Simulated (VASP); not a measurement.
# KZnF3 (Pm-3m) in VASP: notebook, part 2 of 2

VASP 6.6.1. Earlier steps stand in the parts before.

**3. Relaxation of cell and atoms, PBEsol**

File INCAR:

```
PREC = Accurate
ENCUT = 600
EDIFF = 1E-7
ISMEAR = 0
SIGMA = 0.02
LREAL = F
LASPH = T
NELM = 60
ALGO = Normal
ISIF = 3
LWAVE = F
LCHARG = F
GGA = PS
IBRION = 2
NSW = 100
EDIFFG = -0.005
```

File KPOINTS:

```
regular mesh
0
Gamma
  6 6 6
```

File POSCAR:

```
KZnF3
1.0
    4.0500000000      0.0000000000      0.0000000000
    0.0000000000      4.0500000000      0.0000000000
    0.0000000000      0.0000000000      4.0500000000
K Zn F
1 1 3
Direct
    0.0000000000      0.0000000000      0.0000000000
    0.5000000000      0.5000000000      0.5000000000
    0.5000000000      0.5000000000      0.0000000000
    0.0000000000      0.5000000000      0.5000000000
    0.5000000000      0.0000000000      0.5000000000
```

Potentials or basis: VASP PAW PBE potentials, release 64 (K_sv, Zn, F).

On the command line:

```console
> cat potpaw_PBE.64/K_sv/POTCAR potpaw_PBE.64/Zn/POTCAR potpaw_PBE.64/F/POTCAR > POTCAR
> mpirun -np 1 vasp_std > vasp.out
```

OUTCAR:

```text
PREC = Accurate
   ENCUT = 600
   EDIFF = 1E-7
   ISMEAR = 0
   LREAL = F
   LASPH = T
   NELM = 60
   ISIF = 3
   GGA = PS
   IBRION = 2
   NSW = 100
   EDIFFG = -0.005

 ion  position               nearest neighbor table
   1  0.000  0.000  0.000-
   2  0.500  0.500  0.500-   3 2.02   4 2.02   5 2.02   3 2.02   5 2.02   4 2.02
   3  0.500  0.500  0.000-   2 2.02   2 2.02
   4  0.000  0.500  0.500-   2 2.02   2 2.02
   5  0.500  0.000  0.500-   2 2.02   2 2.02

  LATTYP: Found a simple cubic cell.
 ALAT       =     4.0500000000

  Lattice vectors:

 A1 = (   4.0500000000,   0.0000000000,   0.0000000000)
 A2 = (   0.0000000000,   4.0500000000,   0.0000000000)
 A3 = (   0.0000000000,   0.0000000000,   4.0500000000)

Analysis of symmetry for initial positions (statically):
=====================================================================
 Subroutine PRICEL returns:
 Original cell was already a primitive cell.

 Routine SETGRP: Setting up the symmetry group for a
 simple cubic supercell.

 Subroutine GETGRP returns: Found 48 space group operations
 (whereof 48 operations were pure point group operations)
 out of a pool of 48 trial point group operations.

The static configuration has the point symmetry O_h .

Analysis of symmetry for dynamics (positions and initial velocities):
=====================================================================
 Subroutine PRICEL returns:
 Original cell was already a primitive cell.

 Routine SETGRP: Setting up the symmetry group for a
 simple cubic supercell.
[... 178 lines left out ...]
      0.00000      0.00000      0.00000         0.000000      0.000000      0.000000
      2.02500      2.02500      2.02500         0.000000      0.000000      0.000000
      2.02500      2.02500      0.00000         0.000000      0.000000      0.000000
      0.00000      2.02500      2.02500         0.000000      0.000000      0.000000
      2.02500      0.00000      2.02500         0.000000      0.000000      0.000000
 -----------------------------------------------------------------------------------
    total drift:                                0.000000     -0.000000     -0.000000

  FREE ENERGIE OF THE ION-ELECTRON SYSTEM (eV)
  ---------------------------------------------------
  free  energy   TOTEN  =       -21.3460687621 eV

  energy  without entropy=      -21.3460687621  energy(sigma->0) =      -21.34606876

--------------------------------------- Ionic step        2  -------------------------------------------

 number of electron      42.0000054 magnetization

 Free energy of the ion-electron system (eV)
  ---------------------------------------------------
  ext. energy  EPLUGINS =         0.00000000
  ---------------------------------------------------
  free energy    TOTEN  =       -21.34652206 eV

  energy without entropy =      -21.34652206  energy(sigma->0) =      -21.34652206

 E-fermi :  -0.7774     XC(G=0): -10.1116

 val. band max:       -0.9354270416   @ k =   0.5000   0.5000   0.5000
 cond. band min:       2.6908345413   @ k =   0.0000   0.0000   0.0000
 fundamental gap:      3.6262615829
 Fermi energy:        -0.7773630628

 k-point     1 :       0.0000    0.0000    0.0000
  band No.  band energies     occupation
      1     -27.8131      2.00000
      2     -22.3988      2.00000
      3     -21.7617      2.00000
      4     -21.7617      2.00000
      5     -11.3699      2.00000
      6     -11.3699      2.00000
[... 549 lines left out ...]
     24       7.3531      0.00000
     25       9.1435      0.00000

------------------------ aborting loop because EDIFF is reached ----------------------------------------

  FORCE on cell =-STRESS in cart. coord.  units (eV):
  Direction    XX          YY          ZZ          XY          YZ          ZX
  --------------------------------------------------------------------------------------
  -------------------------------------------------------------------------------------
  Total        0.0046435      0.0046435      0.0046435     -0.0000000     -0.0000000     -0.0000000
  in kB        0.1114112      0.1114112      0.1114112     -0.0000000     -0.0000000     -0.0000000
  external PRESSURE =       0.1114112 kB  Pullay stress =       0.0000000 kB

 VOLUME and BASIS-vectors are now :
 -----------------------------------------------------------------------------
  energy-cutoff  :      600.00
  volume of cell :       66.78
      direct lattice vectors                 reciprocal lattice vectors
     4.057032503  0.000000000  0.000000000     0.246485578 -0.000000000  0.000000000
     0.000000000  4.057032503  0.000000000    -0.000000000  0.246485578  0.000000000
    -0.000000000 -0.000000000  4.057032503    -0.000000000 -0.000000000  0.246485578

 POSITION                                       TOTAL-FORCE (eV/Angst)
 -----------------------------------------------------------------------------------
      0.00000      0.00000      0.00000         0.000000      0.000000      0.000000
      2.02852      2.02852      2.02852        -0.000000     -0.000000      0.000000
      2.02852      2.02852      0.00000         0.000000      0.000000      0.000000
     -0.00000      2.02852      2.02852        -0.000000     -0.000000      0.000000
      2.02852     -0.00000      2.02852         0.000000     -0.000000      0.000000
 -----------------------------------------------------------------------------------
    total drift:                                0.000000     -0.000000     -0.000000

  FREE ENERGIE OF THE ION-ELECTRON SYSTEM (eV)
  ---------------------------------------------------
  free  energy   TOTEN  =       -21.3465220606 eV

  energy  without entropy=      -21.3465220606  energy(sigma->0) =      -21.34652206

 reached required accuracy - stopping structural energy minimisation
```

OSZICAR:

```text
N       E                     dE             d eps       ncg     rms          rms(c)
DAV:   1     0.476974417655E+03    0.47697E+03   -0.24652E+04  1000   0.224E+03
DAV:   2     0.151407360889E+02   -0.46183E+03   -0.44685E+03  1200   0.522E+02
DAV:   3    -0.224102188094E+02   -0.37551E+02   -0.37385E+02  1216   0.160E+02
DAV:   4    -0.232121937103E+02   -0.80197E+00   -0.80104E+00  1544   0.219E+01
[... 22 lines left out ...]
DAV:   6    -0.213465227681E+02    0.34030E-05   -0.15303E-05  1729   0.168E-01    0.478E-03
DAV:   7    -0.213465224492E+02    0.31891E-06   -0.19932E-06  1486   0.254E-02    0.267E-03
DAV:   8    -0.213465221650E+02    0.28414E-06   -0.76538E-07  1178   0.200E-02    0.128E-03
DAV:   9    -0.213465220391E+02    0.12599E-06   -0.12104E-07   557   0.827E-03    0.464E-04
DAV:  10    -0.213465220606E+02   -0.21499E-07   -0.13270E-07   543   0.410E-03
   2 F= -.21346522E+02 E0= -.21346522E+02  d E =-.453298E-03
```

Run time: 62 s. Hardware: 1 thread of Intel Xeon Platinum 8259CL at 2.50GHz (Skylake/Cascade Lake), shared host; peak memory 0.2 GiB.

What came out:

```yaml
Free_energy: -21.3465 eV
Relaxed_volume: 13.36 Å³/atom
Relaxed_cell: a = 4.057 Å, b = 4.057 Å, c = 4.057 Å, α = 90.00°, β = 90.00°, γ = 90.00°
Space_group_after_relaxing_to_0.1_Å: Pm-3m (No. 221)
Energy_gained_by_relaxing: 0.1 meV/atom
Ionic_steps: 2
Pressure_after_relaxing: 0.0 GPa
Band_gap_on_the_k_mesh: 3.63 eV (least direct gap 5.45 eV)
```

Step by step:
```
step  energy change (eV)  largest force (eV/Å)  pressure (GPa)  volume (Å³)
   1              0.0000                0.0000            0.43        66.43
   2             -0.0005                0.0000            0.01        66.78
```

Final structure:
```yaml
crystal:
  lattice:
    - [4.05703, 0.00000, 0.00000]
    - [0.00000, 4.05703, 0.00000]
    - [0.00000, 0.00000, 4.05703]
  atoms:
    - { symbol: K, position: [0.00000, 0.00000, 0.00000] }
    - { symbol: Zn, position: [0.50000, 0.50000, 0.50000] }
    - { symbol: F, position: [0.50000, 0.50000, 0.00000] }
    - { symbol: F, position: [0.00000, 0.50000, 0.50000] }
    - { symbol: F, position: [0.50000, 0.00000, 0.50000] }
```

Levels at points of the mesh, in eV from the valence-band top:
```csv
k point,band 18,band 19,band 20,band 21,band 22,band 23,band 24,band 25
"(0.00, 0.00, 0.00)",-2.03,-1.83,-1.83,-1.83,3.63,8.61,8.61,9.23
"(0.50, 0.00, 0.00)",-2.00,-1.68,-1.68,-1.60,6.42,8.15,9.58,11.01
"(0.50, 0.50, 0.00)",-1.77,-1.77,-1.47,0.00,7.91,9.96,9.96,10.03
"(0.50, 0.50, 0.50)",-1.46,-1.46,0.00,0.00,8.29,8.29,8.29,10.08
```

Caveat: the PAW data sets were made with another functional, which shifts forces and pressure a little. A hybrid or GW would open this gap; PBEsol tends to underestimate it.
